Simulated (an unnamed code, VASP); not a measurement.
**WSe2: VASP beside the unnamed code**

The input INCAR:

```
SYSTEM = WSe2
  PREC = Accurate
  ENCUT = 520
  EDIFF = 1E-7
  ISMEAR = 0
  SIGMA = 0.05
  LREAL = .False.
  LASPH = .True.
  NELM = 60
  ALGO = Normal
  ISIF = 2
  LWAVE = .False.
  LCHARG = .False.
  GGA = PS
  NBANDS = 20
```

The input KPOINTS:

```
regular mesh
0
Gamma
  12 12 2
  0 0 0
```

The input POSCAR:

```
WSe2
1.0
    3.2702526784      0.0000000000      0.0000000000
   -1.6351263392      2.8887643342      0.0000000000
    0.0000000000      0.0000000000     16.6612169706
W Se
1 2
Direct
    0.0000000000      0.0000000000      0.0000000000
    0.3333333333      0.6666666667      0.1003992721
    0.3333333333      0.6666666667      0.8996007279
```

Input for the unnamed code:

```yaml
crystal:
  lattice:
    - [3.2702526784, 0.0, 0.0]
    - [-1.6351263392, 2.8887643342, 0.0]
    - [0.0, 0.0, 16.6612169706]
  atoms:
    - { symbol: W, position: [0.0, 0.0, 0.0] }
    - { symbol: Se, position: [0.3333333333, 0.6666666667, 0.1003992721] }
    - { symbol: Se, position: [0.3333333333, 0.6666666667, 0.8996007279] }
basis:
  ecutwfc: 420
kpoints:
  mp_grid: { grid: [12, 12, 2] }
hamiltonian:
  xc: pbesol
scf:
  occupations: { method: gaussian, width: 0.05 }
output:
  forces: true
  stress: true
  eigenvalues: true
```

Change from the starting cell: strain +0.0200 x Voigt [0, 1, 0, 0, 0, 0], atoms carried along.

Alike in both runs: task single point; functional PBEsol; k mesh 12 × 12 × 2; occupations gaussian, width 0.05 eV; no spin polarisation.

```csv
,VASP,unnamed code
version,VASP 6.6.1,unnamed code
potentials or method,"VASP PAW PBE potentials, release 64 (W_sv, Se)","scalar-relativistic, plane waves, PAW"
plane-wave cutoff (eV),520,420
valence electrons in the cell,26,46
```

|  | VASP | unnamed code | unnamed code less VASP |
| --- | --- | --- | --- |
| gap on the k mesh at the Fermi level (eV) | 1.58 | 1.59 | +0.003 |
| least direct gap on the mesh (eV) | 1.58 | 1.59 | +0.003 |
| rms of the force components (eV/Å) | 0.092 | 0.115 | +0.0225 |

VASP's potentials were made for PBE, not for PBEsol. Atom by atom the forces differ by 0.027 eV/Å (rms over components). VASP's potentials hold 26 valence electrons a cell and the unnamed code's 46, so a difference there can come from the potentials and not from the codes.

Neither program's run includes spin-orbit coupling.

Time and hardware:

|  | VASP | unnamed code |
| --- | --- | --- |
| wall time | not given | 42 s |
| run on | 1 core | 1 thread |
| processor | AMD EPYC 9R45 (Zen 5) | Intel Xeon at 2.5 GHz (Skylake/Cascade Lake) |
| launch command | `mpirun -np 1 vasp_std > vasp.out` | `dft run input.yaml --threads 1 --pin off --max-ram 2560MiB --backend cpu --events-out ev --progress --plain --runs-dir out` |

Each time is that of a single run on a host shared with other jobs, which can slow it. A run may also have computed things that aren't shown. The unnamed code was a development build.
